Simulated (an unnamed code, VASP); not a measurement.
## S in VASP and in the unnamed code

INCAR

```
SYSTEM = S
PREC = Accurate ; ENCUT = 400
EDIFF = 1E-8 ; ISMEAR = -1
SIGMA = 0.03 ; LREAL = .False.
LASPH = .True. ; NELM = 120
ALGO = Normal ; ISIF = 2
LWAVE = .False. ; LCHARG = .False.
GGA = PS ; LEFG = .True.
NBANDS = 9 ; GGA_COMPAT = .False.
```

Contents of KPOINTS:

```
Automatic mesh
0
Gamma
  16 16 16
  0 0 0
```

The input POSCAR:

```
S
1.0
    0.0000000000      2.0201978120      2.0201978120
    2.0201978120      0.0000000000      2.0201978120
    2.0201978120      2.0201978120      0.0000000000
S
1
Direct
    0.0000000000      0.0000000000      0.0000000000
```

Input for the unnamed code:

```yaml
crystal:
  lattice:
    - [0.0, 2.020197812, 2.020197812]
    - [2.020197812, 0.0, 2.020197812]
    - [2.020197812, 2.020197812, 0.0]
  atoms:
    - { symbol: S, position: [0.0, 0.0, 0.0] }
kpoints:
  mp_grid: { grid: [16, 16, 16] }
scf:
  occupations: { method: fermi_dirac, width: 0.03 }
hamiltonian:
  xc: pbesol
  pseudopotentials: { kind: paw }
output:
  forces: true
  stress: true
  eigenvalues: true
  efg: { contact_densities: true }
```

Change from the starting cell: functional pbesol, volume scaled by 1.04, PAW files.

Alike in both runs: task electric field gradients; functional PBEsol; k mesh 16 × 16 × 16; occupations fermi-dirac, width 0.03 eV; no spin polarisation.

|  | VASP | unnamed code |
| --- | --- | --- |
| version | VASP 6.6.1 | unnamed code |
| potentials or method | VASP PAW PBE potentials, release 64 (S) | PAW with the unnamed code's default frozen-core files, scalar-relativistic |
| plane-wave cutoff (eV) | 400 | 420 |
| valence electrons in the cell | 6 | 6 |

The unnamed code gave:

- pressure (GPa): -7.9

**Question.** Estimate VASP's values.

**Answer.** Pressure (GPa): -7.8.

VASP's potentials were made for PBE, not for PBEsol.
